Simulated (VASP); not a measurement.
# Zr2HS4 in VASP: notebook, part 2 of 2

VASP 6.6.1. The steps go on from the part before.

## Step 3: Single point, PBE+D3(BJ)

INCAR

```
PREC = Accurate ; ENCUT = 400
EDIFF = 1E-6 ; ISMEAR = 0
SIGMA = 0.05 ; LREAL = False
LASPH = True ; NELM = 120
ALGO = Normal ; ISIF = 2
LWAVE = False ; LCHARG = False
LDIPOL = True ; IDIPOL = 3
DIPOL = 0.5 0.5 0.285 ; GGA = PE
IVDW = 12 ; NBANDS = 62
GGA_COMPAT = False ; NELMDL = -8
```

KPOINTS

```
Automatic mesh
0
Gamma
  6 6 1
```

POSCAR

```
Zr2HS4
1.0
    7.2976778227      0.0000000000      0.0000000000
   -3.6488389114      6.3199743831      0.0000000000
    0.0000000000      0.0000000000     20.9171506047
S Zr H
8 4 2
Direct
    0.3333333333      0.1666666667      0.1912306354
    0.3333333333      0.6666666667      0.1912306354
    0.8333333333      0.1666666667      0.1912306354
    0.8333333333      0.6666666667      0.1912306354
    0.1666666667      0.3333333333      0.3306927762
    0.1666666667      0.8333333333      0.3306927762
    0.6666666667      0.3333333333      0.3306927762
    0.6666666667      0.8333333333      0.3306927762
    0.0000000000      0.0000000000      0.2609617058
    0.0000000000      0.5000000000      0.2609617058
    0.5000000000      0.0000000000      0.2609617058
    0.5000000000      0.5000000000      0.2609617058
    0.3575287687      0.7150575375      0.4286984769
    0.4758045646      0.9516091292      0.4286984769
```

Potentials or basis: VASP PAW PBE potentials, release 64 (S, Zr_sv, H).

Launch:

```sh
cat potpaw_PBE.64/S/POTCAR potpaw_PBE.64/Zr_sv/POTCAR potpaw_PBE.64/H/POTCAR > POTCAR
mpirun -np 1 vasp_std > vasp.out
```

OUTCAR:

```text
PREC = Accurate
   ENCUT = 400
   EDIFF = 1E-6
   ISMEAR = 0
   LREAL = False
   LASPH = True
   NELM = 120
   ISIF = 2
   GGA = PE
   IVDW = 12
   NELMDL = -8
 IVDW          = 12

 ion  position               nearest neighbor table
   1  0.333  0.167  0.191-   9 2.56  12 2.56  11 2.56
   2  0.333  0.667  0.191-  10 2.56  11 2.56  12 2.56
   3  0.833  0.167  0.191-  11 2.56  10 2.56   9 2.56
   4  0.833  0.667  0.191-  12 2.56   9 2.56  10 2.56
   5  0.167  0.333  0.331-  12 2.56   9 2.56  10 2.56
   6  0.167  0.833  0.331-  11 2.56  10 2.56   9 2.56
   7  0.667  0.333  0.331-  10 2.56  11 2.56  12 2.56
[... 1072 lines left out ...]
      direct lattice vectors                 reciprocal lattice vectors
     7.297677823  0.000000000  0.000000000     0.137029891  0.079114245  0.000000000
    -3.648838911  6.319974383  0.000000000     0.000000000  0.158228489  0.000000000
     0.000000000  0.000000000 20.917150605     0.000000000  0.000000000  0.047807659

 POSITION                                       TOTAL-FORCE (eV/Angst)
 -----------------------------------------------------------------------------------
      1.82442      1.05333      4.00000         0.015215      0.010398     -0.020945
     -0.00000      4.21332      4.00000         0.000000     -0.007776      0.021914
      5.47326      1.05333      4.00000        -0.015215      0.010398     -0.020945
      3.64884      4.21332      4.00000         0.000000     -0.034749     -0.023709
      0.00000      2.10666      6.91715        -0.000000      0.043151      0.110300
     -1.82442      5.26665      6.91715        -0.126768      0.002114     -0.204776
      3.64884      2.10666      6.91715         0.000000     -0.022466      0.105880
      1.82442      5.26665      6.91715         0.126768      0.002114     -0.204776
      0.00000      0.00000      5.45858         0.000000     -0.081168      0.014594
     -1.82442      3.15999      5.45858         0.009243      0.101092     -0.024255
      3.64884      0.00000      5.45858         0.000000     -0.058638     -0.095407
      1.82442      3.15999      5.45858        -0.009243      0.101092     -0.024255
     -0.00000      4.51915      8.96715        -0.000000      3.898863      0.181350
     -0.00000      6.01415      8.96715         0.000000     -3.964423      0.185029
 -----------------------------------------------------------------------------------
    total drift:                                0.000000      0.000003      0.000731

  FREE ENERGIE OF THE ION-ELECTRON SYSTEM (eV)
  ---------------------------------------------------
  free  energy   TOTEN  =       -92.5333438162 eV

  energy  without entropy=      -92.5333438162  energy(sigma->0) =      -92.53334382

 vacuum level on the upper side and lower side of the slab         3.073         3.086
```

stdout:

```text
POSCAR found type information on POSCAR S ZrH
 POSCAR found :  3 types and      14 ions
 scaLAPACK will be used
 LDA part: xc-table for (Slater+PW92), standard interpolation
 POSCAR, INCAR and KPOINTS ok, starting setup
 FFT: planning ... GRIDC
 FFT: planning ... GRID_SOFT
 FFT: planning ... GRID
 WAVECAR not read
 entering main loop
```

It took 32 min on 1 thread of AMD EPYC 9755, shared host; peak memory 0.84 GiB.

Results:

- Free energy: -92.5333 eV
- Largest force: 3.969 eV/Å
- Band gap on the k mesh: 1.09 eV
- Dispersion energy per atom: -0.222 eV

Forces on the atoms (eV/Å):
```
S    0.015  0.010 -0.021
S    0.000 -0.008  0.022
S   -0.015  0.010 -0.021
S    0.000 -0.035 -0.024
S    0.000  0.043  0.110
S   -0.127  0.002 -0.205
S    0.000 -0.022  0.106
S    0.127  0.002 -0.205
Zr   0.000 -0.081  0.015
Zr   0.009  0.101 -0.024
Zr   0.000 -0.059 -0.095
Zr  -0.009  0.101 -0.024
H    0.000  3.899  0.181
H    0.000 -3.964  0.185
```

## Step 4: Single point, PBE+D3(BJ)

INCAR

```
SYSTEM = Zr2HS4
ALGO = Normal
DIPOL = 0.5 0.5 0.285
EDIFF = 1E-6
ENCUT = 400
GGA = PE
GGA_COMPAT = .FALSE.
IDIPOL = 3
ISIF = 2
ISMEAR = 0
IVDW = 12
LASPH = .TRUE.
LCHARG = .FALSE.
LDIPOL = .TRUE.
LREAL = .FALSE.
LWAVE = .FALSE.
NBANDS = 62
NELM = 120
NELMDL = -8
PREC = Accurate
SIGMA = 0.05
```

KPOINTS

```
k-points
0
G
  6 6 1
  0 0 0
```

Edit POSCAR of step 3 so:

```diff
@@ -20,3 +20,3 @@
     0.5000000000      0.5000000000      0.2609617058
-    0.3575287687      0.7150575375      0.4286984769
-    0.4758045646      0.9516091292      0.4286984769
+    0.3803136712      0.7606273424      0.4286984769
+    0.4530196621      0.9060393242      0.4286984769
```

Launch:

```sh
cat potpaw_PBE.64/S/POTCAR potpaw_PBE.64/Zr_sv/POTCAR potpaw_PBE.64/H/POTCAR > POTCAR
mpirun -np 1 vasp_std > vasp.out
```

It took 25 min on 1 thread of Oxide Virtual Turin-like, shared host; peak memory 0.88 GiB.

The run converged. Its results:

```yaml
Free_energy: -95.0245 eV
Largest_force: 3.353 eV/Å
Band_gap_on_the_k_mesh: 1.10 eV
Dispersion_energy_per_atom: -0.221 eV
```

Forces on the atoms (eV/Å):
```
S    0.007  0.010 -0.016
S    0.000 -0.004  0.011
S   -0.007  0.010 -0.016
S    0.000 -0.022 -0.019
S    0.000  0.014  0.059
S   -0.151  0.010 -0.222
S    0.000 -0.014  0.057
S    0.151  0.010 -0.222
Zr   0.000 -0.049  0.008
Zr   0.000  0.059 -0.016
Zr   0.000 -0.035 -0.069
Zr   0.000  0.059 -0.016
H    0.000  3.298  0.225
H    0.000 -3.345  0.237
```

Levels at points of the mesh, in eV from the valence-band top:
```tsv
k point	band 45	band 46	band 47	band 48	band 49	band 50	band 51	band 52	band 53	band 54
(0.00, 0.00, 0.00)	-0.93	-0.92	-0.70	0.00	0.00	1.10	1.10	1.12	1.69	1.70
(0.50, 0.00, 0.00)	-1.12	-0.85	-0.84	-0.51	-0.46	1.48	1.50	2.28	2.28	2.75
(0.00, 0.50, 0.00)	-1.09	-0.85	-0.85	-0.50	-0.39	1.48	1.49	2.27	2.28	2.76
```

## Step 5: Summary

| cell | gap on the mesh (eV) | largest force (eV/Å) |
| --- | --- | --- |
| as given, atomic positions A | 0.26 | 1.12 |
| as given, atomic positions B | 1.09 | 3.97 |
| as given, atomic positions C | 1.10 | 3.35 |

Alike in all rows: task single point; level PBE+D3(BJ); potentials or basis VASP PAW PBE potentials, release 64 (S, Zr_sv, H); no spin polarisation; k mesh 6 × 6 × 1; cutoff (eV) 400; smearing gaussian 0.05 eV.

Absolute energies hang on the potentials; compare differences alone.
